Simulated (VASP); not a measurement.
# Ta3N5 (Cmcm) in VASP: electric field gradients with PBEsol

Aim: the electric field gradients of Ta3N5 with PBEsol.

Program: VASP 6.6.1. These are calculated values, not measurements. Logs are shortened: lines on timing, memory, paths and dates and some standing lists are left out, and cuts for length are marked.

**1. The cell of the first run**

The structure is orthorhombic, space group Cmcm (No. 63). Conventional cell: a = 3.886 Å, b = 10.212 Å, c = 10.262 Å, α = 90.00°, β = 90.00°, γ = 90.00°. Ta (site symmetry m2m) has 6 N at 2.04 to 2.14 Å within 2.7 Å. Within 2.6 Å of Ta (site symmetry m) lie 6 N at 1.95 to 2.26 Å. Within 2.7 Å of N (site symmetry m2m) lie 4 Ta at 2.05 to 2.22 Å and 4 N at 2.70 Å. N (site symmetry m) has 3 Ta at 1.95 to 2.05 Å and 3 N at 2.64 to 2.72 Å within 2.8 Å. Within 2.8 Å of N (site symmetry m) lie 4 Ta at 2.03 to 2.26 Å and 5 N at 2.70 to 2.74 Å.

**2. Electric field gradients, PBEsol**

Input file INCAR:

```
SYSTEM = Ta3N5
ALGO = Normal
EDIFF = 1E-8
ENCUT = 520
GGA = PS
ISIF = 2
ISMEAR = -1
LASPH = .True.
LCHARG = .False.
LEFG = .True.
LREAL = Auto
LWAVE = .False.
NBANDS = 72
NELM = 80
PREC = Accurate
SIGMA = 0.02
```

Input file KPOINTS:

```
k-points
0
Gamma
  8 8 3
  0 0 0
```

Input file POSCAR:

```
Ta3N5
1.0
    1.9431000000     -5.1059000000      0.0000000000
    1.9431000000      5.1059000000      0.0000000000
    0.0000000000      0.0000000000     10.2624000000
Ta N
6 10
Direct
    0.8016667168      0.1983332832      0.7500000000
    0.1983332832      0.8016667168      0.2500000000
    0.8662592499      0.1337407501      0.0596729685
    0.1337407501      0.8662592499      0.5596729685
    0.1337407501      0.8662592499      0.9403270315
    0.8662592499      0.1337407501      0.4403270315
    0.2363285708      0.7636714292      0.7500000000
    0.7636714292      0.2363285708      0.2500000000
    0.9530200057      0.0469799943      0.6200413418
    0.0469799943      0.9530200057      0.1200413418
    0.0469799943      0.9530200057      0.3799586582
    0.9530200057      0.0469799943      0.8799586582
    0.6905137325      0.3094862675      0.5733712319
    0.3094862675      0.6905137325      0.0733712319
    0.3094862675      0.6905137325      0.4266287681
    0.6905137325      0.3094862675      0.9266287681
```

Potentials or basis: VASP PAW PBE potentials, release 64 (Ta_pv, N).

Command:

```bash
> cat potpaw_PBE.64/Ta_pv/POTCAR potpaw_PBE.64/N/POTCAR > POTCAR
> mpirun -np 1 vasp_std > vasp.out
```

OUTCAR:

```text
SYSTEM = Ta3N5
   EDIFF = 1E-8
   ENCUT = 520
   GGA = PS
   ISIF = 2
   ISMEAR = -1
   LASPH = .True.
   LREAL = Auto
   NELM = 80
   PREC = Accurate

 ion  position               nearest neighbor table
   1  0.802  0.198  0.750-   9 2.04  12 2.04   7 2.05   7 2.05  16 2.14  13 2.14   4 3.25   4 3.25
                             5 3.25   5 3.25   6 3.25   3 3.25
   2  0.198  0.802  0.250-  10 2.04  11 2.04   8 2.05   8 2.05  15 2.14  14 2.14   3 3.25   3 3.25
                             6 3.25   6 3.25   5 3.25   4 3.25
   3  0.866  0.134  0.060-  10 1.95  14 2.03  14 2.03  12 2.05   8 2.22  16 2.26   5 2.99   2 3.25
                             2 3.25   1 3.25   5 3.30   5 3.30
   4  0.134  0.866  0.560-   9 1.95  13 2.03  13 2.03  11 2.05   7 2.22  15 2.26   6 2.99   1 3.25
                             1 3.25   2 3.25   6 3.30   6 3.30
   5  0.134  0.866  0.940-  12 1.95  16 2.03  16 2.03  10 2.05   7 2.22  14 2.26   3 2.99   1 3.25
                             1 3.25   2 3.25   3 3.30   3 3.30
   6  0.866  0.134  0.440-  11 1.95  15 2.03  15 2.03   9 2.05   8 2.22  13 2.26   4 2.99   2 3.25
                             2 3.25   1 3.25   4 3.30   4 3.30
   7  0.236  0.764  0.750-   1 2.05   1 2.05   5 2.22   4 2.22
   8  0.764  0.236  0.250-   2 2.05   2 2.05   6 2.22   3 2.22
   9  0.953  0.047  0.620-   4 1.95   1 2.04   6 2.05
  10  0.047  0.953  0.120-   3 1.95   2 2.04   5 2.05
  11  0.047  0.953  0.380-   6 1.95   2 2.04   4 2.05
  12  0.953  0.047  0.880-   5 1.95   1 2.04   3 2.05
  13  0.691  0.309  0.573-   4 2.03   4 2.03   1 2.14   6 2.26
  14  0.309  0.691  0.073-   3 2.03   3 2.03   2 2.14   5 2.26
  15  0.309  0.691  0.427-   6 2.03   6 2.03   2 2.14   4 2.26
  16  0.691  0.309  0.927-   5 2.03   5 2.03   1 2.14   3 2.26

  LATTYP: Found a base centered orthorhombic cell.
 ALAT       =     3.8862000000
 B/A-ratio  =     2.6277083012
 C/A-ratio  =     2.6407287324

  Lattice vectors:

 A1 = (   1.9431000000,  -5.1059000000,   0.0000000000)
 A2 = (   1.9431000000,   5.1059000000,   0.0000000000)
 A3 = (   0.0000000000,   0.0000000000,  10.2624000000)

Analysis of symmetry for initial positions (statically):
=====================================================================
 Subroutine PRICEL returns:
 Original cell was already a primitive cell.

 Routine SETGRP: Setting up the symmetry group for a
 base centered orthorhombic supercell.

 Subroutine GETGRP returns: Found  8 space group operations
 (whereof  4 operations were pure point group operations)
 out of a pool of  8 trial point group operations.

The static configuration has the point symmetry C_2h.
 The point group associated with its full space group is D_2h.

Analysis of symmetry for dynamics (positions and initial velocities):
=====================================================================
 Subroutine PRICEL returns:
 Original cell was already a primitive cell.

 Routine SETGRP: Setting up the symmetry group for a
 base centered orthorhombic supercell.

 Subroutine GETGRP returns: Found  8 space group operations
 (whereof  4 operations were pure point group operations)
 out of a pool of  8 trial point group operations.

The dynamic configuration has the point symmetry C_2h.
 The point group associated with its full space group is D_2h.

 Subroutine INISYM returns: Found  8 space group operations
 (whereof  4 operations are pure point group operations),
 and found     1 'primitive' translations

----------------------------------------------------------------------------------------

                                     Primitive cell

  volume of cell :     203.6322

  direct lattice vectors                    reciprocal lattice vectors
     1.943100000 -5.105900000  0.000000000     0.257320776 -0.097925929  0.000000000
     1.943100000  5.105900000  0.000000000     0.257320776  0.097925929  0.000000000
     0.000000000  0.000000000 10.262400000     0.000000000  0.000000000  0.097443093

  length of vectors
     5.463135768  5.463135768 10.262400000     0.275324298  0.275324298  0.097443093

  position of ions in fractional coordinates (direct lattice)
     0.801666717  0.198333283  0.750000000
     0.198333283  0.801666717  0.250000000
     0.866259250  0.133740750  0.059672969
     0.133740750  0.866259250  0.559672969
     0.133740750  0.866259250  0.940327031
     0.866259250  0.133740750  0.440327031
[... 8 lines left out ...]
     0.309486267  0.690513733  0.426628768
     0.690513733  0.309486267  0.926628768

  ion indices of the primitive-cell ions
   primitive index   ion index
                 1           1
                 2           2
                 3           3
                 4           4
                 5           5
                 6           6
[... 8 lines left out ...]
                15          15
                16          16

----------------------------------------------------------------------------------------

 KPOINTS: k-points
[... 59 lines left out ...]
   PREC   = accura    normal or accurate (medium, high low for compatibility)
   ISTART =      0    job   : 0-new  1-cont  2-samecut
   ICHARG =      2    charge: 1-file 2-atom 10-const
   ISPIN  =      1    spin polarized calculation?
   LNONCOLLINEAR =      F non collinear calculations
   LSORBIT =      F    spin-orbit coupling
   LASPH  =      T    aspherical Exc in radial PAW
   ENCUT  =  520.0 eV  38.22 Ry    6.18 a.u.  10.16 10.16 19.08*2*pi/ulx,y,z
   NELM   =     80;   NELMIN=  2; NELMDL= -5     # of ELM steps
   EDIFF  = 0.1E-07   stopping-criterion for ELM
   LREAL  =      T    real-space projection
   EDIFFG = 0.1E-06   stopping-criterion for IOM
   NSW    =      0    number of steps for IOM
   IBRION =     -1    ionic relax: 0-MD 1-quasi-New 2-CG
   NFREE  =      0    steps in history (QN), initial steepest desc. (CG)
   ISIF   =      2    stress and relaxation
   ISYM   =      2    0-nonsym 1-usesym 2-fastsym
   POTIM  = 0.5000    time-step for ionic-motion
   TEBEG  =    0.0;   TEEND  =   0.0 temperature during run
   PSTRESS=    0.0 pullay stress
   NELECT =     116.0000    total number of electrons
   NUPDOWN=      -1.0000    fix difference up-down
   EMIN   =  10.00;   EMAX   =-10.00  energy-range for DOS
   EFERMI =   0.00;   METHOD = LEGACY
   ISMEAR =    -1;   SIGMA  =   0.02  broadening in eV -4-tet -1-fermi 0-gaus
   EFERMI_NEDOS =   21; number of points for ismear=-14 and -15
   IALGO  =     38    algorithm
   IMIX   =      4    mixing-type and parameters
     AMIX     =   0.40;   BMIX     =  1.00
     AMIX_MAG =   1.60;   BMIX_MAG =  1.00
  volume/ion in A,a.u.               =      12.73        85.89
  Fermi-wavevector in a.u.,A,eV,Ry     =   1.357101  2.564548 25.058148  1.841722
  Thomas-Fermi vector in A             =   2.484048
   LORBIT       =      0    0 simple, 1 ext, 2 COOP (PROOUT), +10 PAW based schemes
   GGA     = PS    functional components
   LHFCALC =     F    Hartree Fock is set to
   AEXX    =    0.0000 exact exchange contribution
   IVDW    =     0    specifies the selected vdW correction
   LEPSILON=     F    determine dielectric tensor
   LRPA    =     F    only Hartree local field effects (RPA)
 non-spin polarized calculation
  energy-cutoff  :      520.00
  volume of cell :      203.63
 maximum number of plane-waves:      5496
 NGX is ok and might be reduce to    42
   NGX = 21   NGY = 21   NGZ = 39

 number of electron     115.9999991 magnetization

 Free energy of the ion-electron system (eV)
  ---------------------------------------------------
  ext. energy  EPLUGINS =         0.00000000
  ---------------------------------------------------
  free energy    TOTEN  =      -179.42801521 eV

  energy without entropy =     -179.42801521  energy(sigma->0) =     -179.42801521

 E-fermi :   4.3521     XC(G=0): -11.4447

 val. band max:        3.8367373966   @ k =   0.1250   0.1250   0.0000
 cond. band min:       4.9570761701   @ k =   0.5000   0.5000   0.0000
 fundamental gap:      1.1203387735
 Fermi energy:         4.3521066906

 k-point     1 :       0.0000    0.0000    0.0000
  band No.  band energies     occupation
      1     -31.0357      2.00000
      2     -31.0176      2.00000
      3     -30.9884      2.00000
      4     -30.8718      2.00000
      5     -30.8619      2.00000
      6     -30.8593      2.00000
[... 1741 lines left out ...]
     69       7.4674      0.00000
     70       7.5159      0.00000

 [... further k-points ...]

 [bands above 70 left out]

------------------------ aborting loop because EDIFF is reached ----------------------------------------

  FORCE on cell =-STRESS in cart. coord.  units (eV):
  Direction    XX          YY          ZZ          XY          YZ          ZX
  --------------------------------------------------------------------------------------
  -------------------------------------------------------------------------------------
  Total       -0.3606280      0.0709159     -1.2969588      0.0000000      0.0000000      0.0000000
  in kB       -2.8374200      0.5579662    -10.2044681      0.0000000      0.0000000      0.0000000
  external PRESSURE =      -4.1613073 kB  Pullay stress =       0.0000000 kB

 VOLUME and BASIS-vectors are now :
 -----------------------------------------------------------------------------
  energy-cutoff  :      520.00
  volume of cell :      203.63
      direct lattice vectors                 reciprocal lattice vectors
     1.943100000 -5.105900000  0.000000000     0.257320776 -0.097925929  0.000000000
     1.943100000  5.105900000  0.000000000     0.257320776  0.097925929  0.000000000
     0.000000000  0.000000000 10.262400000     0.000000000  0.000000000  0.097443093

 POSITION                                       TOTAL-FORCE (eV/Angst)
 -----------------------------------------------------------------------------------
      1.94310     -3.08056      7.69680         0.000000      0.097768      0.000000
      1.94310      3.08056      2.56560         0.000000     -0.097768      0.000000
      1.94310     -3.74017      0.61239         0.000000      0.069318     -0.059678
      1.94310      3.74017      5.74359         0.000000     -0.069318     -0.059678
      1.94310      3.74017      9.65001         0.000000     -0.069318      0.059678
      1.94310     -3.74017      4.51881         0.000000      0.069318      0.059678
[... 8 lines left out ...]
      1.94310      1.94549      4.37824         0.000000      0.085977     -0.012947
      1.94310     -1.94549      9.50944         0.000000     -0.085977     -0.012947
 -----------------------------------------------------------------------------------
    total drift:                                0.000000     -0.000000      0.000000

  FREE ENERGIE OF THE ION-ELECTRON SYSTEM (eV)
  ---------------------------------------------------
  free  energy   TOTEN  =      -179.4280152128 eV

  energy  without entropy=     -179.4280152128  energy(sigma->0) =     -179.42801521

 Electric field gradients (V/A^2)
---------------------------------------------------------------------
 ion       V_xx      V_yy      V_zz      V_xy      V_xz      V_yz
---------------------------------------------------------------------
   1      41.517    48.315   -89.832    -0.000    -0.000     0.000
   2      41.517    48.315   -89.832    -0.000    -0.000    -0.000
   3     -78.927   -16.449    95.376     0.000    -0.000     6.571
   4     -78.927   -16.449    95.376     0.000     0.000    -6.571
   5     -78.927   -16.449    95.376    -0.000     0.000     6.571
   6     -78.927   -16.449    95.376    -0.000    -0.000    -6.571
[... 8 lines left out ...]
  15      -6.163     3.692     2.471     0.000    -0.000     5.505
  16      -6.163     3.692     2.471    -0.000     0.000    -5.505
---------------------------------------------------------------------

 Electric field gradients after diagonalization (V/A^2)
 (convention: |V_zz| > |V_xx| > |V_yy|)
----------------------------------------------------------------------
 ion       V_xx      V_yy      V_zz     asymmetry (V_yy - V_xx)/ V_zz
----------------------------------------------------------------------
   1      48.315    41.517   -89.832       0.076
   2      48.315    41.517   -89.832       0.076
   3     -78.927   -16.834    95.761       0.648
   4     -78.927   -16.834    95.761       0.648
   5     -78.927   -16.834    95.761       0.648
   6     -78.927   -16.834    95.761       0.648
[... 8 lines left out ...]
  15      -6.163    -2.457     8.621       0.430
  16      -6.163    -2.457     8.621       0.430
----------------------------------------------------------------------

           NMR quadrupolar parameters

 Cq : quadrupolar parameter    Cq=e*Q*V_zz/h
 eta: asymmetry parameters     (V_yy - V_xx)/ V_zz
 Q  : nuclear electric quadrupole moment in mb (millibarn)
----------------------------------------------------------------------
 ion       Cq(MHz)       eta       Q (mb)
----------------------------------------------------------------------
   1      -0.217       0.076       1.000
   2      -0.217       0.076       1.000
   3       0.232       0.648       1.000
   4       0.232       0.648       1.000
   5       0.232       0.648       1.000
   6       0.232       0.648       1.000
[... 8 lines left out ...]
  15       0.021       0.430       1.000
  16       0.021       0.430       1.000
----------------------------------------------------------------------
```

It took 56 min on 1 thread of Oxide Virtual Turin-like, shared host; peak memory 0.58 GiB.

What came out:

```
Free energy                             : -179.4280 eV
Pressure                                : -0.4 GPa
Largest force                           : 0.098 eV/Å
Band gap on the k mesh                  : 1.12 eV (least direct gap 1.39 eV)
Largest electric field gradient by atom : Ta -89.8, +95.8 (each value once); N +8.7, -26.6, +8.6 (each value once) V/Å²
```

Forces on the atoms (eV/Å):
```
Ta   0.000  0.098  0.000
Ta   0.000 -0.098  0.000
Ta   0.000  0.069 -0.060
Ta   0.000 -0.069 -0.060
Ta   0.000 -0.069  0.060
Ta   0.000  0.069  0.060
N    0.000  0.032  0.000
N    0.000 -0.032  0.000
N    0.000  0.040 -0.035
N    0.000 -0.040 -0.035
N    0.000 -0.040  0.035
N    0.000  0.040  0.035
N    0.000 -0.086  0.013
N    0.000  0.086  0.013
N    0.000  0.086 -0.013
N    0.000 -0.086 -0.013
```

Stress tensor (GPa, compression positive):
```
-0.28  0.00  0.00
 0.00  0.06  0.00
 0.00  0.00 -1.02
```

Electric field gradients, principal values (V/Å²):
```
atom    least   middle  greatest (by size)
1 Ta   41.517   48.315             -89.832
2 Ta   41.517   48.315             -89.832
3 Ta  -16.834  -78.927              95.761
4 Ta  -16.834  -78.927              95.761
5 Ta  -16.834  -78.927              95.761
6 Ta  -16.834  -78.927              95.761
 7 N   -2.584   -6.130               8.714
 8 N   -2.584   -6.130               8.714
 9 N    1.348   25.301             -26.649
10 N    1.348   25.301             -26.649
11 N    1.348   25.301             -26.649
12 N    1.348   25.301             -26.649
13 N   -2.457   -6.163               8.621
14 N   -2.457   -6.163               8.621
15 N   -2.457   -6.163               8.621
16 N   -2.457   -6.163               8.621
```

Caveat: without QUAD_EFG the Cq values of the log hold for a quadrupole moment of 1 mb, not for the nuclei; the PAW data sets were made with another functional, which shifts forces and pressure a little; spin-orbit coupling is left out, which moves the levels of the heavy elements.
